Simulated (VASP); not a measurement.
TeP3:

```
Te P
1.0
     2.60702   -3.18328    0.00000
     2.60702    3.18328    0.00000
     0.00000    0.00000    5.61608
Te P
1 3
Direct
  0.50000 0.50000 0.37016
  0.29454 0.70546 0.64727
  0.70546 0.29454 0.64727
  0.00000 0.00000 0.52387
```

The cell was generated, and may not be a known phase.

```yaml
Program: VASP 6.6.1
Task: relaxation of cell and atoms
Functional: PBE
Potentials_or_basis: VASP PAW PBE potentials, release 64 (Te, P)
Cutoff: 600 eV
k_mesh: 4 × 4 × 4
Occupations: gaussian, width 0.1 eV
Spin: no spin polarisation
```

At the start: pressure 41.0 GPa; volume 23.30 Å³/atom.

Q: Where does the relaxation end?

A: Over 28 steps the energy falls by 1530.2 meV/atom and the volume is 23.62 Å³/atom (+1.3 %); space group Cmm2 (No. 35, to 0.1 Å) before and after.

Step by step:
```
step  energy change (eV)  largest force (eV/Å)  pressure (GPa)  volume (Å³)
   1              0.0000               18.5749           40.96        93.21
   2              0.5632                1.4903           -8.50       195.10
   3             -0.5484                1.6708           -9.16       177.96
   4             -1.6272                1.8425           -9.59       163.36
   5             -4.7563                2.0426           -7.31       125.39
   6             -5.5255                1.4413           -0.02       108.60
   7             -5.5271                1.2514           -1.06       110.06
   8             -5.5291                1.3300           -0.64       109.45
   9             -5.6742                0.9042           -0.75       108.28
  10             -5.7707                0.8234           -0.25       106.37
  11             -5.8791                0.6093            0.41       105.09
  12             -5.9407                0.6645            1.69       103.23
  13             -6.0081                0.2937           -0.73       105.78
  14             -6.0104                0.2030           -1.23       106.36
  15             -6.0379                0.2473           -1.15       104.96
  16             -6.0768                0.3559           -1.00       101.19
  17             -6.1011                0.2959            0.46        97.27
  18             -6.1012                0.2954            0.51        97.13
  19             -6.1041                0.3774           -0.67        97.09
  20             -6.1076                0.1434           -0.19        97.11
  21             -6.1116                0.2014           -0.24        96.54
  22             -6.1118                0.2136           -0.25        96.41
  23             -6.1150                0.1701           -0.17        95.80
  24             -6.1179                0.1148            0.06        94.17
  25             -6.1181                0.1085            0.02        94.47
  26             -6.1202                0.0513            0.08        94.35
  27             -6.1206                0.0331            0.12        94.26
  28             -6.1209                0.0189           -0.05        94.46
```

Final structure:
```
Te P
1.0
     2.71719   -3.42217    0.00000
     2.71719    3.42217    0.00000
     0.00000    0.00000    5.07938
Te P
1 3
Direct
  0.50000 0.50000 0.33562
  0.23909 0.76091 0.71690
  0.76091 0.23909 0.71690
  0.00000 0.00000 0.41916
```

Caveat: the k points lie up to 0.37 Å⁻¹ apart in the final cell, too coarse for converged energies and pressures of a metal; this functional lacks dispersion, which binds layers or chains, so the pressure and a relaxed spacing across them are unreliable; an odd number of electrons without spin polarisation forces a metal; a magnetic or distorted state may lie lower.

The PBE cell relaxation behind this (4 atoms in its input) took 15 min of wall time on one MPI rank of virtual AMD Turin. Launch command: `mpirun -np 1 vasp_std > vasp.out`. The host was shared, so the time is rough.
